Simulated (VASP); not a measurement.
Set up this calculation in VASP 6.6.1, as the native input.

- Task: single point
- Functional: LDA
- Potentials or basis: VASP PAW LDA potentials, release 64 (Mg)
- Cutoff: 600 eV
- k mesh: 9 × 9 × 5
- Occupations: gaussian, width 0.05 eV
- Spin: no spin polarisation
- Dipole correction: no
- Further INCAR settings: ALGO = Normal; EDIFF = 1e-06; NBANDS = 9

The structure of Mg lies in POSCAR:

```
Mg
1.0
    3.1310587135      0.0000000000      0.0000000000
   -1.5655293567      2.7115763866      0.0000000000
    0.0000000000      0.0000000000      5.0832755363
Mg
2
Direct
    0.3333333333      0.6666666667      0.2500000000
    0.6666666667      0.3333333333      0.7500000000
```

These files were run (other wordings do the same):

INCAR

```
SYSTEM = Mg
PREC = Accurate ; ENCUT = 600
EDIFF = 1E-6 ; ISMEAR = 0
SIGMA = 0.05 ; LREAL = .False.
LASPH = .True. ; NELM = 120
ALGO = Normal ; ISIF = 2
LWAVE = .False. ; LCHARG = .False.
GGA = CA ; NBANDS = 9
GGA_COMPAT = .False.
```

KPOINTS

```
Automatic mesh
0
Gamma
  9 9 5
  0 0 0
```

Potentials or basis: VASP PAW LDA potentials, release 64 (Mg).

Command:

```console
$ cat potpaw_LDA.64/Mg/POTCAR > POTCAR
$ mpirun -np 1 vasp_std > vasp.out
```

It gave:

```json
{"Pressure": "-0.3 GPa", "Band gap on the k mesh": "zero (bands 2 and 3 overlap by 2.28 eV)"}
```

It took 15 s on 1 thread of Intel Xeon 8481C (shared host), peak memory 0.15 GiB.
